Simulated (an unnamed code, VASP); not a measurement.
## One calculation of WS2, two programs

File INCAR:

```
SYSTEM = WS2
ALGO = Normal
EDIFF = 1E-7
ENCUT = 520
GGA = PS
ISIF = 2
ISMEAR = -1
LASPH = .TRUE.
LCHARG = .FALSE.
LREAL = .FALSE.
LWAVE = .FALSE.
NBANDS = 20
NELM = 80
PREC = Accurate
SIGMA = 0.03
```

KPOINTS

```
k-points
0
G
  15 15 15
  0 0 0
```

The input POSCAR:

```
WS2
1.0
    1.6099690384      0.9295160577      6.2842102968
   -1.6099690384      0.9295160577      6.2842102968
    0.0000000000     -1.8590321154      6.2842102968
W S
1 2
Direct
    0.0000000000      0.0000000000      0.0000000000
    0.7503000000      0.7503000000      0.7503000000
    0.5810000000      0.5810000000      0.5810000000
```

Input for the unnamed code:

```yaml
crystal:
  lattice:
    - [1.6099690384, 0.9295160577, 6.2842102968]
    - [-1.6099690384, 0.9295160577, 6.2842102968]
    - [0.0, -1.8590321154, 6.2842102968]
  atoms:
    - { symbol: W, position: [0.0, 0.0, 0.0] }
    - { symbol: S, position: [0.7503, 0.7503, 0.7503] }
    - { symbol: S, position: [0.581, 0.581, 0.581] }
kpoints:
  mp_grid: { grid: [15, 15, 15] }
  band_path:
    path:
      - [0.0, 0.0, 0.0]
      - [0.5, 0.5, 0.5]
      - [0.8187478403, 0.1812521597, 0.5]
      - [0.5, -0.1812521597, 0.1812521597]
      - [0.5, 0.0, 0.0]
      - [0.0, 0.0, 0.0]
      - [0.3406260799, -0.3406260799, 0.0]
      - [0.6593739201, 0.0, 0.3406260799]
      - [0.5, 0.0, 0.5]
    npoints: 5
scf:
  occupations: { method: fermi_dirac, width: 0.03 }
hamiltonian:
  xc: pbesol
  pseudopotentials: { kind: all_electron, lapw: { basis_error: 0.001 } }
output:
  forces: true
  stress: true
  eigenvalues: true
```

Change from the starting cell: volume scaled by 1.06.

Alike in both runs: task single point; functional PBEsol; k mesh 15 × 15 × 15; occupations fermi-dirac, width 0.03 eV; no spin polarisation.

|  | VASP | unnamed code |
| --- | --- | --- |
| version | VASP 6.6.1 | unnamed code |
| potentials or method | VASP PAW PBE potentials, release 64 (W_sv, S), cutoff 520 eV | all-electron LAPW, scalar-relativistic |

|  | VASP | unnamed code | unnamed code less VASP |
| --- | --- | --- | --- |
| pressure (GPa) | -9.1 | -9.1 | -0.02 |
| traceless stress, the component that is largest in VASP (GPa) | 0.15 | 0.11 | -0.040 |
| rms of the force components (eV/Å) | 0.518 | 0.524 | +0.0054 |

VASP's potentials were made for PBE, not for PBEsol. Atom by atom the forces differ by 0.006 eV/Å (rms over components). The unnamed code ran all-electron here, and VASP with PAW potentials.

Neither program's run includes spin-orbit coupling.

Time and hardware:

- unnamed code: 143 s of wall time on 1 thread of an Intel Xeon 6975P-C (Granite Rapids), started by `dft run input.yaml --threads 1 --pin off --max-ram 4096MiB --backend cpu --events-out ev --progress --plain --runs-dir out`.

Each run was timed once on a host shared with other jobs, which can slow it. A run may also have computed things that aren't shown. The unnamed code was a development build. These times show the scale of the cost.
